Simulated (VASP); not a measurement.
# Ag in VASP: single point with r2SCAN

Aim: the single point of Ag with r2SCAN.

Program: VASP 6.6.1. These are calculated values, not measurements. Logs are shortened: lines on timing, memory, paths and dates and some standing lists are left out, and cuts for length are marked.

## (1) The cell of the first run

The typed cell holds 2 atoms: a = 2.888 Å, b = 2.888 Å, c = 4.789 Å, α = 90.00°, β = 90.00°, γ = 120.00°.

This isn't the form of Ag at room conditions, which is fcc.

## (2) Single point, r2SCAN

The input, POSCAR:

```
Ag
1.0
   -1.5979395380      1.9386787372      1.4236088333
    1.9386787372     -1.5979395380      1.4236088333
    3.3390992790      3.3390992790     -0.7995443659
Ag
2
Direct
    0.0416816225      0.9583183775      1.0000000000
    0.7083183775      0.2916816225      0.5000000000
```

The input, INCAR.step1:

```
SYSTEM = Ag
PREC = Accurate
ENCUT = 520
ISMEAR = -1
SIGMA = 0.1
LREAL = .False.
LASPH = .True.
NELM = 60
NBANDS = 18
ISYM = 0
GGA = PE
ALGO = Normal
EDIFF = 1E-4
LWAVE = .True.
LCHARG = .False.
```

The input, INCAR.step2:

```
SYSTEM = Ag
PREC = Accurate
ENCUT = 520
EDIFF = 1E-7
ISMEAR = -1
SIGMA = 0.1
LREAL = .False.
LASPH = .True.
NELM = 60
ALGO = Normal
ISIF = 2
LWAVE = .False.
LCHARG = .False.
METAGGA = R2SCAN
LMIXTAU = .True.
NBANDS = 18
ISYM = 0
ISTART = 1
```

The input, KPOINTS:

```
Automatic mesh
0
Gamma
  13 13 9
  0 0 0
```

Potentials or basis: VASP PAW PBE potentials, release 64 (Ag).

The run is started by

```bash
$ cat potpaw_PBE.64/Ag/POTCAR > POTCAR
$ cp INCAR.step1 INCAR
$ mpirun -np 1 vasp_std > vasp.out
$ cp INCAR.step2 INCAR
$ mpirun -np 1 vasp_std > vasp.out
```

OUTCAR:

```text
SYSTEM = Ag
   PREC = Accurate
   ENCUT = 520
   EDIFF = 1E-7
   ISMEAR = -1
   LREAL = .False.
   LASPH = .True.
   NELM = 60
   ISIF = 2
   METAGGA = R2SCAN
   ISYM = 0
   ISTART = 1

 ion  position               nearest neighbor table
   1  0.042  0.958  0.000-   2 2.92   2 2.92   2 2.92   2 2.92   2 2.92   2 2.92
   2  0.708  0.292  0.500-   1 2.92   1 2.92   1 2.92   1 2.92   1 2.92   1 2.92

IMPORTANT INFORMATION: All symmetrisations will be switched off!
NOSYMM: (Re-)initialisation of all symmetry stuff for point group C_1.

----------------------------------------------------------------------------------------

                                     Primitive cell

  volume of cell :      34.5866

  direct lattice vectors                    reciprocal lattice vectors
    -1.597939538  1.938678737  1.423608833    -0.100499732  0.182256258  0.341435907
     1.938678737 -1.597939538  1.423608833     0.182256258 -0.100499732  0.341435907
     3.339099279  3.339099279 -0.799544366     0.145569548  0.145569548 -0.034841910

  length of vectors
     2.887654433  2.887654433  4.789409064     0.399870002  0.399870002  0.208794026

  position of ions in fractional coordinates (direct lattice)
     0.041681623  0.958318377  1.000000000
     0.708318377  0.291681623  0.500000000

  ion indices of the primitive-cell ions
   primitive index   ion index
                 1           1
                 2           2

----------------------------------------------------------------------------------------

 KPOINTS: Automatic mesh

Automatic generation of k-mesh.
 Grid dimensions read from file:
 generate k-points for:   13   13    9

 Generating k-lattice:

  Cartesian coordinates                     Fractional coordinates (reciprocal lattice)
    -0.007730749  0.014019712  0.026264301     0.076923077  0.000000000  0.000000000
     0.014019712 -0.007730749  0.026264301     0.000000000  0.076923077  0.000000000
     0.016174394  0.016174394 -0.003871323     0.000000000  0.000000000  0.111111111

  Length of vectors
     0.030759231  0.030759231  0.023199336

  Shift w.r.t. Gamma in fractional coordinates (k-lattice)
     0.000000000  0.000000000  0.000000000

 Subroutine IBZKPT returns following result:
 ===========================================

 Found    761 irreducible k-points:

 Following reciprocal coordinates:
            Coordinates               Weight
  0.000000  0.000000  0.000000      1.000000
  0.076923 -0.000000  0.000000      2.000000
  0.000000 -0.076923 -0.000000      2.000000
  0.153846  0.000000  0.000000      2.000000
  0.000000 -0.153846  0.000000      2.000000
  0.230769 -0.000000  0.000000      2.000000
[... 16 lines left out ...]
  0.461538  0.076923  0.000000      2.000000
 -0.076923 -0.461538  0.000000      2.000000
 [... further k-points ...]
   k-points           NKPTS =    761   k-points in BZ     NKDIM =    761   number of bands    NBANDS=     18
   number of dos      NEDOS =    301   number of ions     NIONS =      2
   total plane-waves  NPLWV =  20736
   dimension x,y,z NGX =    24 NGY =   24 NGZ =   36
   dimension x,y,z NGXF=    48 NGYF=   48 NGZF=   72
   ions per type =               2
   NGX,Y,Z   is equivalent  to a cutoff of  13.82, 13.82, 12.50 a.u.
   NGXF,Y,Z  is equivalent  to a cutoff of  27.63, 27.63, 24.99 a.u.
 SYSTEM =  Ag
   PREC   = accura    normal or accurate (medium, high low for compatibility)
   ISTART =      1    job   : 0-new  1-cont  2-samecut
   ICHARG =      0    charge: 1-file 2-atom 10-const
   ISPIN  =      1    spin polarized calculation?
   LNONCOLLINEAR =      F non collinear calculations
   LSORBIT =      F    spin-orbit coupling
   LASPH  =      T    aspherical Exc in radial PAW
   ENCUT  =  520.0 eV  38.22 Ry    6.18 a.u.   5.37  5.37  8.91*2*pi/ulx,y,z
   NELM   =     60;   NELMIN=  2; NELMDL=  0     # of ELM steps
   EDIFF  = 0.1E-06   stopping-criterion for ELM
   LREAL  =      F    real-space projection
   EDIFFG = 0.1E-05   stopping-criterion for IOM
   NSW    =      0    number of steps for IOM
   IBRION =     -1    ionic relax: 0-MD 1-quasi-New 2-CG
   NFREE  =      0    steps in history (QN), initial steepest desc. (CG)
   ISIF   =      2    stress and relaxation
   ISYM   =      0    0-nonsym 1-usesym 2-fastsym
   POTIM  = 0.5000    time-step for ionic-motion
   TEBEG  =    0.0;   TEEND  =   0.0 temperature during run
   PSTRESS=    0.0 pullay stress
   NELECT =      22.0000    total number of electrons
   NUPDOWN=      -1.0000    fix difference up-down
   EMIN   =  10.00;   EMAX   =-10.00  energy-range for DOS
   EFERMI =   0.00;   METHOD = LEGACY
   ISMEAR =    -1;   SIGMA  =   0.10  broadening in eV -4-tet -1-fermi 0-gaus
   EFERMI_NEDOS =   21; number of points for ismear=-14 and -15
   IALGO  =     38    algorithm
   IMIX   =      4    mixing-type and parameters
     AMIX     =   0.40;   BMIX     =  1.00
     AMIX_MAG =   1.60;   BMIX_MAG =  1.00
  volume/ion in A,a.u.               =      17.29       116.70
  Fermi-wavevector in a.u.,A,eV,Ry     =   1.407925  2.660593 26.970199  1.982254
  Thomas-Fermi vector in A             =   2.530135
   LORBIT       =      0    0 simple, 1 ext, 2 COOP (PROOUT), +10 PAW based schemes
   METAGGA = R2SCAN    functional components
   LHFCALC =     F    Hartree Fock is set to
   AEXX    =    0.0000 exact exchange contribution
   IVDW    =     0    specifies the selected vdW correction
   LEPSILON=     F    determine dielectric tensor
   LRPA    =     F    only Hartree local field effects (RPA)
 non-spin polarized calculation
  energy-cutoff  :      520.00
  volume of cell :       34.59
 maximum number of plane-waves:       953
 NGX is ok and might be reduce to    24

 number of electron      21.9999997 magnetization

 Free energy of the ion-electron system (eV)
  ---------------------------------------------------
  ext. energy  EPLUGINS =         0.00000000
  ---------------------------------------------------
  free energy    TOTEN  =       -42.72212726 eV

  energy without entropy =      -42.70975687  energy(sigma->0) =      -42.71594207

 E-fermi :   8.3116     XC(G=0): -12.8697

 val. band max:        8.3087291049   @ k =   0.0769  -0.0000   0.0000
 cond. band min:       8.3203403884   @ k =   0.0769   0.0769   0.1111
 fundamental gap:      0.0116112835
 Fermi energy:         8.3115816608

 k-point     1 :       0.0000    0.0000    0.0000
  band No.  band energies     occupation
      1       0.3854      2.00000
      2       1.5804      2.00000
      3       3.0774      2.00000
      4       3.2265      2.00000
      5       3.2268      2.00000
      6       3.4498      2.00000
[... 10 lines left out ...]
     17      27.3294      0.00000
     18      27.3307      0.00000

 k-point     2 :       0.0769   -0.0000    0.0000
  band No.  band energies     occupation
      1       0.5551      2.00000
      2       1.6783      2.00000
      3       3.0091      2.00000
      4       3.2891      2.00000
      5       3.3157      2.00000
      6       3.4179      2.00000
[... 10 lines left out ...]
     17      26.3356      0.00000
     18      27.6221      0.00000

 k-point     3 :       0.0000   -0.0769   -0.0000
  band No.  band energies     occupation
      1       0.5551      2.00000
      2       1.6783      2.00000
      3       3.0091      2.00000
      4       3.2891      2.00000
      5       3.3157      2.00000
      6       3.4179      2.00000
[... 10 lines left out ...]
     17      26.3356      0.00000
     18      27.6221      0.00000

 k-point     4 :       0.1538    0.0000    0.0000
  band No.  band energies     occupation
      1       1.0289      2.00000
      2       1.9114      2.00000
      3       2.8836      2.00000
      4       3.2916      2.00000
      5       3.4725      2.00000
      6       3.5303      2.00000
[... 10 lines left out ...]
     17      26.6849      0.00000
     18      26.9434      0.00000

 k-point     5 :       0.0000   -0.1538    0.0000
  band No.  band energies     occupation
      1       1.0289      2.00000
      2       1.9114      2.00000
      3       2.8836      2.00000
      4       3.2916      2.00000
      5       3.4725      2.00000
      6       3.5303      2.00000
[... 10 lines left out ...]
     17      26.6849      0.00000
     18      26.9434      0.00000

 k-point     6 :       0.2308   -0.0000    0.0000
  band No.  band energies     occupation
      1       1.6339      2.00000
      2       2.0517      2.00000
      3       2.9319      2.00000
      4       2.9752      2.00000
      5       3.2531      2.00000
      6       3.5311      2.00000
[... 307 lines left out ...]
 k-point    21 :       0.3846    0.0769   -0.0000
  band No.  band energies     occupation
      1       1.7516      2.00000
      2       2.0800      2.00000
      3       2.0957      2.00000
      4       3.1848      2.00000
      5       3.4807      2.00000
      6       3.6085      2.00000
[... 10 lines left out ...]
     17      19.8530      0.00000
     18      24.4436      0.00000

 k-point    22 :      -0.0769   -0.3846    0.0000
  band No.  band energies     occupation
      1       1.7516      2.00000
      2       2.0800      2.00000
      3       2.0957      2.00000
      4       3.1848      2.00000
      5       3.4807      2.00000
      6       3.6085      2.00000
[... 10 lines left out ...]
     17      19.8530      0.00000
     18      24.4436      0.00000

 k-point    23 :       0.4615    0.0769    0.0000
  band No.  band energies     occupation
      1       1.6968      2.00000
      2       1.9974      2.00000
      3       2.0691      2.00000
      4       3.1688      2.00000
      5       3.4292      2.00000
      6       3.6686      2.00000
[... 10 lines left out ...]
     17      18.8888      0.00000
     18      24.2568      0.00000

 k-point    24 :      -0.0769   -0.4615    0.0000
  band No.  band energies     occupation
      1       1.6968      2.00000
      2       1.9974      2.00000
      3       2.0691      2.00000
      4       3.1688      2.00000
      5       3.4292      2.00000
      6       3.6686      2.00000
[... 10 lines left out ...]
     17      18.8888      0.00000
     18      24.2568      0.00000

 [... further k-points ...]

------------------------ aborting loop because EDIFF is reached ----------------------------------------

  FORCE on cell =-STRESS in cart. coord.  units (eV):
  Direction    XX          YY          ZZ          XY          YZ          ZX
  --------------------------------------------------------------------------------------
  -------------------------------------------------------------------------------------
  Total        0.0273261      0.0273261      0.0288867     -0.0019231      0.0007856      0.0007855
  in kB        1.2658413      1.2658430      1.3381350     -0.0890833      0.0363904      0.0363883
  external PRESSURE =       1.2899397 kB  Pullay stress =       0.0000000 kB

 VOLUME and BASIS-vectors are now :
 -----------------------------------------------------------------------------
  energy-cutoff  :      520.00
  volume of cell :       34.59
      direct lattice vectors                 reciprocal lattice vectors
    -1.597939538  1.938678737  1.423608833    -0.100499732  0.182256258  0.341435907
     1.938678737 -1.597939538  1.423608833     0.182256258 -0.100499732  0.341435907
     3.339099279  3.339099279 -0.799544366     0.145569548  0.145569548 -0.034841910

 POSITION                                       TOTAL-FORCE (eV/Angst)
 -----------------------------------------------------------------------------------
      1.79127     -1.45053      1.42361         0.000071     -0.000071      0.000000
      1.10318      2.57666      1.02384        -0.000071      0.000071     -0.000000
 -----------------------------------------------------------------------------------
    total drift:                               -0.000000      0.000000      0.000000

  FREE ENERGIE OF THE ION-ELECTRON SYSTEM (eV)
  ---------------------------------------------------
  free  energy   TOTEN  =       -42.7221272627 eV

  energy  without entropy=      -42.7097568676  energy(sigma->0) =      -42.71594207
```

It took 14 min on 1 thread of AMD EPYC 9R45 (Zen 5), shared host; peak memory 0.44 GiB.

Results:

```yaml
Free_energy: -42.7221 eV
Pressure: 0.1 GPa
Band_gap_on_the_k_mesh: zero (bands 11 and 12 overlap by 6.97 eV)
```

Levels at points of the mesh, in eV from the Fermi level:
```tsv
k point	band 7	band 8	band 9	band 10	band 11	band 12	band 13	band 14	band 15	band 16
(0.00, 0.00, 0.00)	-4.86	-4.44	-4.44	-3.49	-3.49	-0.48	3.33	16.30	17.84	18.47
```

Caveat: the PAW data sets were made with another functional, which shifts forces and pressure a little.
